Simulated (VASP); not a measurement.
A run of VASP 6.6.1:

The input POSCAR:

```
C
1.0
   -2.4291088834      2.4291088834      2.4291088834
    2.4291088834     -2.4291088834      2.4291088834
    2.4291088834      2.4291088834     -2.4291088834
C
8
Direct
    0.3385545370      0.0130993738      0.0261987475
    0.6745448368      0.6745448368      0.6745448368
    0.0000000000      0.3254551632      0.0000000000
    0.0000000000      0.0000000000      0.3254551632
    0.0000000000      0.6745448368      0.0000000000
    0.3254551632      0.3254551632      0.3254551632
    0.6745448368      0.0000000000      0.0000000000
    0.0000000000      0.0000000000      0.6745448368
```

Contents of INCAR.step1:

```
PREC = Accurate ; ENCUT = 660
ISMEAR = 0 ; SIGMA = 0.05
LREAL = False ; LASPH = True
NELM = 120 ; NBANDS = 26
GGA = PE ; ALGO = Normal
EDIFF = 1E-5 ; LWAVE = True
LCHARG = False ; GGA_COMPAT = False
```

Contents of INCAR.step2:

```
PREC = Accurate ; ENCUT = 660
EDIFF = 1E-6 ; ISMEAR = 0
SIGMA = 0.05 ; LREAL = False
LASPH = True ; NELM = 120
ALGO = Normal ; ISIF = 2
LWAVE = False ; LCHARG = False
METAGGA = R2SCAN ; LMIXTAU = True
NBANDS = 26 ; ISTART = 1
GGA_COMPAT = False
```

KPOINTS

```
regular mesh
0
Gamma
  8 8 8
```

Potentials or basis: VASP PAW PBE potentials, release 64 (C).

Run with:

```bash
$ cat potpaw_PBE.64/C/POTCAR > POTCAR
$ cp INCAR.step1 INCAR
$ mpirun -np 1 vasp_std > vasp.out
$ cp INCAR.step2 INCAR
$ mpirun -np 1 vasp_std > vasp.out
```

Hardware: 1 thread of Oxide Virtual Turin-like Processor (shared host).

Question: Estimate the wall time of this run.

Answer: Run time: 53 min on 1 thread of Oxide Virtual Turin-like Processor, on a shared host, peak memory 0.44 GiB. Counts: k points 260.
